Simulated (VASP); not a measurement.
# Cd2HgTe3 (I-4m2) in VASP: further runs

Runs on Cd2HgTe3. Level: PBE. Tasks: single point, relaxation of cell and atoms.

Program: VASP 6.6.1. These are calculated values, not measurements. Logs are shortened: lines on timing, memory, paths and dates and some standing lists are left out, and cuts for length are marked.

## (1) The cell of the first run

The structure is tetragonal, space group I-4m2 (No. 119). The conventional cell has a = 4.690 Å, b = 4.690 Å, c = 19.837 Å, α = 90.00°, β = 90.00°, γ = 90.00°. Within 3.8 Å of Cd (site symmetry 2mm) lie 4 Te at 2.86 to 2.87 Å. Within 3.8 Å of Hg (site symmetry -4m2) lie 4 Te at 2.88 Å. Te (site symmetry 2mm) has 2 Cd at 2.86 Å and 2 Hg at 2.88 Å within 3.8 Å. Te (site symmetry -4m2) has 4 Cd at 2.87 Å within 3.8 Å.

## (2) Single point, PBE

The input, INCAR:

```
SYSTEM = Cd2HgTe3
PREC = Accurate
ENCUT = 520
EDIFF = 1E-6
ISMEAR = 0
SIGMA = 0.1
LREAL = .False.
LASPH = .True.
NELM = 80
ALGO = Normal
ISIF = 2
LWAVE = .False.
LCHARG = .False.
GGA = PE
NBANDS = 36
```

The input, KPOINTS:

```
Automatic mesh
0
Gamma
  6 6 6
  0 0 0
```

The input, POSCAR:

```
Cd2HgTe3
1.0
   -2.3447720817      2.3447720817      9.9185643448
    2.3447720817     -2.3447720817      9.9185643448
    2.3447720817      2.3447720817     -9.9185643448
Cd Hg Te
2 1 3
Direct
    0.6668822031      0.6668822031      0.0000000000
    0.3331177969      0.3331177969      0.0000000000
    0.0000000000      0.0000000000      0.0000000000
    0.5840000421      0.0840000421      0.5000000000
    0.2500000000      0.7500000000      0.5000000000
    0.9159999579      0.4159999579      0.5000000000
```

Potentials or basis: VASP PAW PBE potentials, release 64 (Cd, Hg, Te).

Run with:

```
> cat potpaw_PBE.64/Cd/POTCAR potpaw_PBE.64/Hg/POTCAR potpaw_PBE.64/Te/POTCAR > POTCAR
> mpirun -np 1 vasp_std > vasp.out
```

OUTCAR:

```text
SYSTEM = Cd2HgTe3
   PREC = Accurate
   ENCUT = 520
   EDIFF = 1E-6
   ISMEAR = 0
   LREAL = .False.
   LASPH = .True.
   NELM = 80
   ISIF = 2
   GGA = PE

 ion  position               nearest neighbor table
   1  0.667  0.667  0.000-   4 2.86   4 2.86   5 2.87   5 2.87
   2  0.333  0.333  0.000-   6 2.86   6 2.86   5 2.87   5 2.87
   3  0.000  0.000  0.000-   4 2.88   6 2.88   4 2.88   6 2.88
   4  0.584  0.084  0.500-   1 2.86   1 2.86   3 2.88   3 2.88
   5  0.250  0.750  0.500-   2 2.87   1 2.87   2 2.87   1 2.87
   6  0.916  0.416  0.500-   2 2.86   2 2.86   3 2.88   3 2.88

  LATTYP: Found a body centered tetragonal cell.
 ALAT       =     4.6895441634
 C/A-ratio  =     4.2300761009

  Lattice vectors:

 A1 = (  -2.3447720817,   2.3447720817,   9.9185643448)
 A2 = (   2.3447720817,  -2.3447720817,   9.9185643448)
 A3 = (   2.3447720817,   2.3447720817,  -9.9185643448)

Analysis of symmetry for initial positions (statically):
=====================================================================
 Subroutine PRICEL returns:
 Original cell was already a primitive cell.

 Routine SETGRP: Setting up the symmetry group for a
 body centered tetragonal supercell.

 Subroutine GETGRP returns: Found  8 space group operations
 (whereof  8 operations were pure point group operations)
 out of a pool of 16 trial point group operations.

The static configuration has the point symmetry D_2d.

Analysis of symmetry for dynamics (positions and initial velocities):
=====================================================================
 Subroutine PRICEL returns:
 Original cell was already a primitive cell.

 Routine SETGRP: Setting up the symmetry group for a
 body centered tetragonal supercell.

 Subroutine GETGRP returns: Found  8 space group operations
 (whereof  8 operations were pure point group operations)
 out of a pool of 16 trial point group operations.

The dynamic configuration has the point symmetry D_2d.

 Subroutine INISYM returns: Found  8 space group operations
 (whereof  8 operations are pure point group operations),
 and found     1 'primitive' translations

----------------------------------------------------------------------------------------

                                     Primitive cell

  volume of cell :     218.1273

  direct lattice vectors                    reciprocal lattice vectors
    -2.344772082  2.344772082  9.918564345     0.000000000  0.213240342  0.050410521
     2.344772082 -2.344772082  9.918564345     0.213240342  0.000000000  0.050410521
     2.344772082  2.344772082 -9.918564345     0.213240342  0.213240342  0.000000000

  length of vectors
    10.458194437 10.458194437 10.458194437     0.219117923  0.219117923  0.301567383

  position of ions in fractional coordinates (direct lattice)
     0.666882203  0.666882203  0.000000000
     0.333117797  0.333117797  0.000000000
     0.000000000  0.000000000  0.000000000
     0.584000042  0.084000042  0.500000000
     0.250000000  0.750000000  0.500000000
     0.915999958  0.415999958  0.500000000

  ion indices of the primitive-cell ions
   primitive index   ion index
                 1           1
                 2           2
                 3           3
                 4           4
                 5           5
                 6           6

----------------------------------------------------------------------------------------

 KPOINTS: Automatic mesh

Automatic generation of k-mesh.
 Grid dimensions read from file:
 generate k-points for:    6    6    6

 Generating k-lattice:

  Cartesian coordinates                     Fractional coordinates (reciprocal lattice)
     0.000000000  0.035540057  0.008401754     0.166666667  0.000000000  0.000000000
     0.035540057  0.000000000  0.008401754     0.000000000  0.166666667  0.000000000
     0.035540057  0.035540057  0.000000000     0.000000000  0.000000000  0.166666667

  Length of vectors
     0.036519654  0.036519654  0.050261231

  Shift w.r.t. Gamma in fractional coordinates (k-lattice)
     0.000000000  0.000000000  0.000000000

 Subroutine IBZKPT returns following result:
 ===========================================

 Found     30 irreducible k-points:

 Following reciprocal coordinates:
            Coordinates               Weight
  0.000000  0.000000  0.000000      1.000000
  0.166667 -0.000000  0.000000      8.000000
  0.333333 -0.000000  0.000000      8.000000
  0.500000  0.000000 -0.000000      4.000000
  0.166667  0.166667  0.000000      8.000000
  0.333333  0.166667  0.000000     16.000000
[... 16 lines left out ...]
 -0.333333 -0.333333  0.166667      8.000000
 -0.166667 -0.333333  0.166667      8.000000
 [... further k-points ...]
   k-points           NKPTS =     30   k-points in BZ     NKDIM =     30   number of bands    NBANDS=     36
   number of dos      NEDOS =    301   number of ions     NIONS =      6
   total plane-waves  NPLWV = 512000
   dimension x,y,z NGX =    80 NGY =   80 NGZ =   80
[... 40 lines left out ...]
 Gauss-broadening in eV      SIGMA  =   0.10
  energy-cutoff  :      520.00
  volume of cell :      218.13
 maximum number of plane-waves:      5916
 NGX is ok and might be reduce to    80

 number of electron      53.9999994 magnetization

 Free energy of the ion-electron system (eV)
  ---------------------------------------------------
  ext. energy  EPLUGINS =         0.00000000
  ---------------------------------------------------
  free energy    TOTEN  =       -13.25141668 eV

  energy without entropy =      -13.25047703  energy(sigma->0) =      -13.25094686

 E-fermi :   2.0416     XC(G=0):  -8.3326

 val. band max:        2.0293515437   @ k =   0.0000   0.0000   0.0000
 cond. band min:       2.6484466560   @ k =  -0.1667  -0.1667   0.1667
 fundamental gap:      0.6190951123
 Fermi energy:         2.0416490437

 k-point     1 :       0.0000    0.0000    0.0000
  band No.  band energies     occupation
      1      -9.0874      2.00000
      2      -8.6960      2.00000
      3      -8.6841      2.00000
      4      -6.2212      2.00000
      5      -6.2212      2.00000
      6      -6.1533      2.00000
[... 28 lines left out ...]
     35       6.5088      0.00000
     36       8.8926      0.00000

 k-point     2 :       0.1667   -0.0000    0.0000
  band No.  band energies     occupation
      1      -9.0187      2.00000
      2      -8.7092      2.00000
      3      -8.6446      2.00000
      4      -6.2162      2.00000
      5      -6.1952      2.00000
      6      -6.1809      2.00000
[... 28 lines left out ...]
     35       6.9250      0.00000
     36       7.8271      0.00000

 k-point     3 :       0.3333   -0.0000    0.0000
  band No.  band energies     occupation
      1      -8.8574      2.00000
      2      -8.6964      2.00000
      3      -8.6243      2.00000
      4      -6.2035      2.00000
      5      -6.1903      2.00000
      6      -6.1706      2.00000
[... 28 lines left out ...]
     35       7.4084      0.00000
     36       7.5033      0.00000

 k-point     4 :       0.5000    0.0000   -0.0000
  band No.  band energies     occupation
      1      -8.7358      2.00000
      2      -8.6798      2.00000
      3      -8.6634      2.00000
      4      -6.1905      2.00000
      5      -6.1897      2.00000
      6      -6.1837      2.00000
[... 28 lines left out ...]
     35       7.4399      0.00000
     36       7.5817      0.00000

 k-point     5 :       0.1667    0.1667    0.0000
  band No.  band energies     occupation
      1      -8.9495      2.00000
      2      -8.7181      2.00000
      3      -8.6102      2.00000
      4      -6.2055      2.00000
      5      -6.1764      2.00000
      6      -6.1719      2.00000
[... 655 lines left out ...]
 k-point    22 :      -0.1667    0.5000    0.1667
  band No.  band energies     occupation
      1      -8.8401      2.00000
      2      -8.7339      2.00000
      3      -8.6044      2.00000
      4      -6.2039      2.00000
      5      -6.1899      2.00000
      6      -6.1704      2.00000
[... 28 lines left out ...]
     35       7.2721      0.00000
     36       7.5540      0.00000

 k-point    23 :      -0.3333   -0.3333    0.1667
  band No.  band energies     occupation
      1      -8.9219      2.00000
      2      -8.7778      2.00000
      3      -8.5788      2.00000
      4      -6.2063      2.00000
      5      -6.1766      2.00000
      6      -6.1682      2.00000
[... 28 lines left out ...]
     35       7.2796      0.00000
     36       7.3888      0.00000

 k-point    24 :      -0.1667   -0.3333    0.1667
  band No.  band energies     occupation
      1      -8.9956      2.00000
      2      -8.7801      2.00000
      3      -8.5977      2.00000
      4      -6.2161      2.00000
      5      -6.1947      2.00000
      6      -6.1795      2.00000
[... 28 lines left out ...]
     35       6.8273      0.00000
     36       7.6456      0.00000

 [... further k-points ...]
[... 5 lines left out ...]
  --------------------------------------------------------------------------------------
  -------------------------------------------------------------------------------------
  Total        0.2229960      0.2229960      0.2085113      0.0000000      0.0000000     -0.0000000
  in kB        1.6379381      1.6379381      1.5315460      0.0000000      0.0000000     -0.0000000
  external PRESSURE =       1.6024741 kB  Pullay stress =       0.0000000 kB

 VOLUME and BASIS-vectors are now :
 -----------------------------------------------------------------------------
  energy-cutoff  :      520.00
  volume of cell :      218.13
      direct lattice vectors                 reciprocal lattice vectors
    -2.344772082  2.344772082  9.918564345     0.000000000  0.213240342  0.050410521
     2.344772082 -2.344772082  9.918564345     0.213240342  0.000000000  0.050410521
     2.344772082  2.344772082 -9.918564345     0.213240342  0.213240342  0.000000000

 POSITION                                       TOTAL-FORCE (eV/Angst)
 -----------------------------------------------------------------------------------
      0.00000      0.00000     13.22903        -0.000000      0.000000     -0.000902
      0.00000      0.00000      6.60810        -0.000000      0.000000      0.000902
      0.00000      0.00000      0.00000        -0.000000     -0.000000     -0.000000
      0.00000      2.34477      1.66632         0.000000      0.000000     -0.004338
      2.34477      0.00000      4.95928        -0.000000     -0.000000     -0.000000
     -0.00000      2.34477      8.25224         0.000000      0.000000      0.004338
 -----------------------------------------------------------------------------------
    total drift:                               -0.000001      0.000001      0.000000

  FREE ENERGIE OF THE ION-ELECTRON SYSTEM (eV)
  ---------------------------------------------------
  free  energy   TOTEN  =       -13.2514166848 eV

  energy  without entropy=      -13.2504770289  energy(sigma->0) =      -13.25094686
```

Run time: 15 min. Hardware: 1 thread of AMD EPYC 7R13 (Zen 3), shared host; peak memory 0.99 GiB.

What came out:

```
Free energy            : -13.2514 eV
Pressure               : 0.2 GPa
Largest force          : 0.004 eV/Å
Band gap on the k mesh : 0.06 eV
```

Forces in eV/Å, atoms in the order of the input:
```
Cd   0.000  0.000 -0.001
Cd   0.000  0.000  0.001
Hg   0.000  0.000  0.000
Te   0.000  0.000 -0.004
Te   0.000  0.000  0.000
Te   0.000  0.000  0.004
```

Levels at points of the mesh, in eV from the valence-band top:
```
           k point  band 24  band 25  band 26  band 27  band 28  band 29  band 30  band 31
(0.00, 0.00, 0.00)    -1.37     0.00     0.00     0.00     0.06     2.36     2.64     3.02
(0.50, 0.00, 0.00)    -0.85    -0.82    -0.73    -0.62     1.28     2.28     2.56     4.87
(0.50, 0.50, 0.00)    -2.00    -1.98    -1.76    -1.75     2.26     2.72     3.24     3.47
(0.50, 0.50, 0.50)    -0.67    -0.67    -0.47    -0.47     1.65     2.16     2.48     2.72
```

Caveat: the smearing spreads over this small gap; spin-orbit coupling is left out, which moves the levels of the heavy elements.

## (3) Single point, PBE

This run uses another cell than the first one, of 29.79 Å³/atom.

The input, INCAR:

```
PREC     = Accurate       # precision mode
ENCUT    = 520            # plane-wave cutoff, eV
EDIFF    = 1E-7           # SCF threshold, eV
ISMEAR   = 0              # smearing method
SIGMA    = 0.1            # smearing width, eV
LREAL    = False          # projectors in reciprocal space
LASPH    = True           # aspherical terms in the spheres
NELM     = 60             # most SCF steps
ALGO     = Normal         # electronic algorithm
ISIF     = 2              # what is computed and relaxed
LWAVE    = False          # write WAVECAR
LCHARG   = True           # write CHGCAR
GGA      = PE             # functional
LELF     = True           # ELF
LVHAR    = True         
NBANDS   = 36             # bands
```

The input, KPOINTS:

```
regular mesh
0
Gamma
  6 6 6
```

The input, POSCAR:

```
Cd2HgTe3
1.0
   -2.1919873100      2.1919873100      9.2998145400
    2.1919873100     -2.1919873100      9.2998145400
    2.1919873100      2.1919873100     -9.2998145400
Cd Hg Te
2 1 3
Direct
    0.6666666700      0.6666666700      0.0000000000
    0.3333333300      0.3333333300      0.0000000000
    0.0000000000      0.0000000000      0.0000000000
    0.5833333300      0.0833333300      0.5000000000
    0.2500000000      0.7500000000      0.5000000000
    0.9166666700      0.4166666700      0.5000000000
```

Potentials or basis: VASP PAW PBE potentials, release 64 (Cd, Hg, Te).

Run with:

```
> cat potpaw_PBE.64/Cd/POTCAR potpaw_PBE.64/Hg/POTCAR potpaw_PBE.64/Te/POTCAR > POTCAR
> mpirun -np 1 vasp_std > vasp.out
```

Wall time 18 min (1 thread of AMD EPYC 7R13 (Zen 3), shared host); peak memory 0.99 GiB.

The run converged. Its results:

```yaml
Free_energy: -12.0444 eV
Pressure: 11.7 GPa
Largest_force: 0.179 eV/Å
Band_gap_on_the_k_mesh: 0.61 eV
```

Forces in eV/Å, atoms in the order of the input:
```
Cd   0.000  0.000 -0.013
Cd   0.000  0.000  0.013
Hg   0.000  0.000  0.000
Te   0.000  0.000  0.179
Te   0.000  0.000  0.000
Te   0.000  0.000 -0.179
```

Stress tensor (GPa, compression positive):
```
11.70  0.00  0.00
 0.00 11.70  0.00
 0.00  0.00 11.61
```

Levels at points of the mesh, in eV from the valence-band top:
| k point | band 23 | band 24 | band 25 | band 26 | band 27 | band 28 | band 29 | band 30 | band 31 | band 32 |
| --- | --- | --- | --- | --- | --- | --- | --- | --- | --- | --- |
| (0.00, 0.00, 0.00) | -2.00 | -2.00 | -0.02 | 0.00 | 0.00 | 0.61 | 2.17 | 2.41 | 2.89 | 3.02 |
| (0.50, 0.00, 0.00) | -2.29 | -1.22 | -1.17 | -1.09 | -0.97 | 1.41 | 2.59 | 2.86 | 4.65 | 4.76 |
| (0.50, 0.50, 0.00) | -2.93 | -2.91 | -2.86 | -2.55 | -2.55 | 2.20 | 2.20 | 3.46 | 3.50 | 3.68 |
| (0.50, 0.50, 0.50) | -1.75 | -1.01 | -1.01 | -0.72 | -0.72 | 2.05 | 2.21 | 2.55 | 2.77 | 3.28 |

Caveat: the cell stands under pressure; spin-orbit coupling is left out, which moves the levels of the heavy elements.

## (4) Relaxation of cell and atoms, PBE

This run uses another cell than the first one, of 29.79 Å³/atom.

The input, INCAR:

```
PREC = Accurate
ENCUT = 600
EDIFF = 1E-6
ISMEAR = 0
SIGMA = 0.1
LREAL = F
LASPH = T
NELM = 80
ALGO = Normal
ISIF = 3
LWAVE = F
LCHARG = F
GGA = PE
IBRION = 2
NSW = 90
EDIFFG = -0.04
```

KPOINTS is that of step 3.

POSCAR is that of step 3.

Run with:

```
> cat potpaw_PBE.64/Cd/POTCAR potpaw_PBE.64/Hg/POTCAR potpaw_PBE.64/Te/POTCAR > POTCAR
> mpirun -np 1 vasp_std > vasp.out
```

It took 36 min on 1 thread of AMD EPYC 7R13 (Zen 3), shared host; peak memory 1.1 GiB.

The run converged. Its results:

| Property | Result |
| --- | --- |
| Free energy | -13.2445 eV |
| Relaxed volume | 36.42 Å³/atom |
| Relaxed cell | a = 10.479 Å, b = 10.479 Å, c = 10.479 Å, α = 154.15°, β = 154.15°, γ = 36.89° |
| Space group after relaxing (to 0.1 Å) | I-4m2 (No. 119) |
| Energy gained by relaxing | 200.1 meV/atom |
| Ionic steps | 3 |
| Pressure after relaxing | 0.1 GPa |
| Largest force after relaxing | 0.026 eV/Å |
| Band gap on the k mesh | 0.06 eV |

Forces on the atoms (eV/Å):
```
Cd   0.000  0.000  0.009
Cd   0.000  0.000 -0.009
Hg   0.000  0.000  0.000
Te   0.000  0.000  0.026
Te   0.000  0.000  0.000
Te   0.000  0.000 -0.026
```

The path:
| step | energy change (eV) | largest force (eV/Å) | pressure (GPa) | volume (Å³) |
| --- | --- | --- | --- | --- |
| 1 | 0.0000 | 0.1788 | 11.65 | 178.74 |
| 2 | -1.0084 | 0.0153 | -2.59 | 240.83 |
| 3 | -1.2004 | 0.0263 | 0.10 | 218.54 |

Final structure:
```yaml
crystal:
  lattice:
    - [-2.34435, 2.34435, 9.94111]
    - [2.34435, -2.34435, 9.94111]
    - [2.34435, 2.34435, -9.94111]
  atoms:
    - { symbol: Cd, position: [0.66664, 0.66664, 0.00000] }
    - { symbol: Cd, position: [0.33336, 0.33336, 0.00000] }
    - { symbol: Hg, position: [0.00000, 0.00000, 0.00000] }
    - { symbol: Te, position: [0.58366, 0.08366, 0.50000] }
    - { symbol: Te, position: [0.25000, 0.75000, 0.50000] }
    - { symbol: Te, position: [0.91634, 0.41634, 0.50000] }
```

Levels at points of the mesh, in eV from the valence-band top:
| k point | band 23 | band 24 | band 25 | band 26 | band 27 | band 28 | band 29 | band 30 | band 31 | band 32 |
| --- | --- | --- | --- | --- | --- | --- | --- | --- | --- | --- |
| (0.00, 0.00, 0.00) | -1.36 | -1.36 | -0.01 | 0.00 | 0.00 | 0.06 | 2.36 | 2.65 | 3.03 | 3.14 |
| (0.50, 0.00, 0.00) | -1.62 | -0.83 | -0.81 | -0.74 | -0.63 | 1.28 | 2.28 | 2.56 | 4.87 | 4.95 |
| (0.50, 0.50, 0.00) | -2.03 | -1.99 | -1.97 | -1.76 | -1.75 | 2.26 | 2.71 | 3.22 | 3.45 | 3.74 |
| (0.50, 0.50, 0.50) | -1.64 | -0.67 | -0.67 | -0.46 | -0.46 | 1.65 | 2.15 | 2.49 | 2.72 | 3.64 |

Caveat: the volume moved by over 15 % at a fixed basis, so the end points are rough; the smearing spreads over this small gap; spin-orbit coupling is left out, which moves the levels of the heavy elements.

## (5) The runs side by side

| task | cell | cutoff (eV) | gap on the mesh (eV) | pressure (GPa) | largest force (eV/Å) |
| --- | --- | --- | --- | --- | --- |
| single point | a = 10.458 Å, angles 154.1, 154.1, 37.0°, 6 atoms, atomic positions A | 520 | 0.06 | 0.2 | - |
| single point | a = 9.803 Å, angles 154.2, 154.2, 36.9°, 6 atoms, atomic positions B | 520 | 0.61 | 11.7 | 0.18 |
| relaxation of cell and atoms | relaxed from a = 9.803 Å, angles 154.2, 154.2, 36.9°, 6 atoms, atomic positions B | 600 | 0.06 | 0.1 | 0.03 |

Alike in all rows: level PBE; potentials or basis VASP PAW PBE potentials, release 64 (Cd, Hg, Te); no spin polarisation; k mesh 6 × 6 × 6; smearing gaussian 0.1 eV.

Caveats: spin-orbit coupling is left out, which moves the levels of the heavy elements; the smearing spreads over this small gap (at least some runs); the cell stands under pressure (at least some runs); the volume moved by over 15 % at a fixed basis, so the end points are rough (at least some runs).

Absolute energies hang on the potentials; compare differences alone.

The gap in the log of VASP goes by the Fermi energy; the results here count the filled bands.